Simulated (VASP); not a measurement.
A run of VASP 6.6.1 is set up as follows.

File INCAR:

```
SYSTEM = BiTe
PREC = Accurate ; ENCUT = 600
EDIFF = 1E-7 ; ISMEAR = 0
SIGMA = 0.05 ; LREAL = .FALSE.
LASPH = .TRUE. ; NELM = 80
ALGO = Normal ; ISIF = 4
LWAVE = .FALSE. ; LCHARG = .FALSE.
GGA = PE ; IBRION = 2
NSW = 60 ; EDIFFG = -0.01
```

KPOINTS

```
Automatic mesh
0
G
  8 8 4
  0 0 0
```

POSCAR

```
BiTe
1.0
    5.4691217700      0.0000000000      0.0000000000
   -2.7345608850      4.7363983892      0.0000000000
    0.0000000000      0.0000000000      6.3997326114
Bi Te
2 2
Direct
    0.6666666667      0.3333333333      0.0626000000
    0.3333333333      0.6666666667      0.5626000000
    0.6666666667      0.3333333333      0.5626000000
    0.3333333333      0.6666666667      0.0626000000
```

Potentials or basis: VASP PAW PBE potentials, release 64 (Bi_d, Te).

Command:

```console
$ cat potpaw_PBE.64/Bi_d/POTCAR potpaw_PBE.64/Te/POTCAR > POTCAR
$ mpirun -np 1 vasp_std > vasp.out
```

Q: Estimate the band gap on the k mesh.

A: Zero (bands 21 and 22 overlap by 1.10 eV).

Final structure:
```
CELL_PARAMETERS angstrom
5.46607 0.00000 0.00000
-2.73303 4.73375 0.00000
0.00000 0.00000 6.40689
ATOMIC_POSITIONS crystal
Bi 0.66667 0.33333 0.06260
Bi 0.33333 0.66667 0.56260
Te 0.66667 0.33333 0.56260
Te 0.33333 0.66667 0.06260
```

Caveat: spin-orbit coupling is left out, which moves the levels of the heavy elements.

Run time: the PBE cell relaxation behind this (4 atoms in its input) took 6.2 min of wall time on one MPI rank of Intel Xeon 8259CL. The host was shared with other jobs.
